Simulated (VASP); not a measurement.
A run of VASP 6.6.1 is set up as follows.

INCAR

```
SYSTEM = Zn3S5
PREC = Accurate
ENCUT = 500
EDIFF = 1E-6
ISMEAR = 0
SIGMA = 0.2
LREAL = .False.
LASPH = .True.
NELM = 120
ALGO = Normal
ISIF = 2
LWAVE = .False.
LCHARG = .False.
GGA = PE
NBANDS = 43
GGA_COMPAT = .False.
```

The input KPOINTS:

```
Automatic mesh
0
Gamma
  4 4 4
  0 0 0
```

The input POSCAR:

```
Zn3S5
1.0
   -3.1941441381      3.1941441381      3.1941441381
    3.1941441381     -3.1941441381      3.1941441381
    3.1941441381      3.1941441381     -3.1941441381
Zn S
3 5
Direct
    0.0000000000      0.5000000000      0.5000000000
    0.5000000000      0.5000000000      0.0000000000
    0.5000000000      0.0000000000      0.5000000000
    0.0000000000      0.0000000000      0.0000000000
    0.0000000000      0.0000000000      0.5000000000
    0.0000000000      0.5000000000      0.0000000000
    0.5000000000      0.0000000000      0.0000000000
    0.5000000000      0.5000000000      0.5000000000
```

Potentials or basis: VASP PAW PBE potentials, release 64 (Zn, S).

Launch:

```sh
$ cat potpaw_PBE.64/Zn/POTCAR potpaw_PBE.64/S/POTCAR > POTCAR
$ mpirun -np 1 vasp_std > vasp.out
```

(1) Predict the pressure.

(2) What does it give for the band gap on the k mesh?

Results:

(1) 0.0 GPa.

(2) zero (bands 33 and 34 overlap by 0.32 eV).

Caveat: semilocal functionals underestimate gaps, and a narrow one can read as zero.

Run time: the PBE single point behind this (8 atoms in its input) took 72 s (wall time) on one MPI rank of Intel Xeon 8481C. The host was shared, so the time is rough.
